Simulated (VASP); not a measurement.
Wanted: the native input for a VASP 6.6.1 run.

* Task: single point
* Functional: PBE
* Potentials or basis: VASP PAW PBE potentials, release 64 (Ca_sv, F)
* Cutoff: 600 eV
* k mesh: 10 × 10 × 10
* Occupations: gaussian, width 0.05 eV
* Spin: no spin polarisation
* Dipole correction: no
* Further INCAR settings: ALGO = Normal; EDIFF = 1e-06; NBANDS = 19

The structure of CaF2 lies in POSCAR:

```
CaF2
1.0
    0.0000000000      2.3859666443      3.5789499665
    2.3859666443      0.0000000000      3.5789499665
    2.3859666443      2.3859666443      0.0000000000
Ca F
1 2
Direct
    0.0000000000      0.0000000000      0.0000000000
    0.2500000000      0.2500000000      0.2500000000
    0.7500000000      0.7500000000      0.7500000000
```

This cell differs from its parent crystal: ratio of the length along z to the lengths across it x 1.5, volume and fractional coordinates fixed.

One way to write it, as run:

INCAR

```
SYSTEM = CaF2
PREC = Accurate ; ENCUT = 600
EDIFF = 1E-6 ; ISMEAR = 0
SIGMA = 0.05 ; LREAL = .False.
LASPH = .True. ; NELM = 120
ALGO = Normal ; ISIF = 2
LWAVE = .False. ; LCHARG = .False.
GGA = PE ; NBANDS = 19
GGA_COMPAT = .False.
```

KPOINTS

```
regular mesh
0
Gamma
  10 10 10
  0 0 0
```

Potentials or basis: VASP PAW PBE potentials, release 64 (Ca_sv, F).

Run with:

```sh
$ cat potpaw_PBE.64/Ca_sv/POTCAR potpaw_PBE.64/F/POTCAR > POTCAR
$ mpirun -np 1 vasp_std > vasp.out
```

It gave:

```json
{
  "Pressure": "2.5 GPa",
  "Band gap on the k mesh": "2.86 eV (least direct gap 3.21 eV)"
}
```

It took 2.4 min on 1 thread of Intel Xeon 8259CL, with other jobs on the host, peak memory 0.24 GiB.
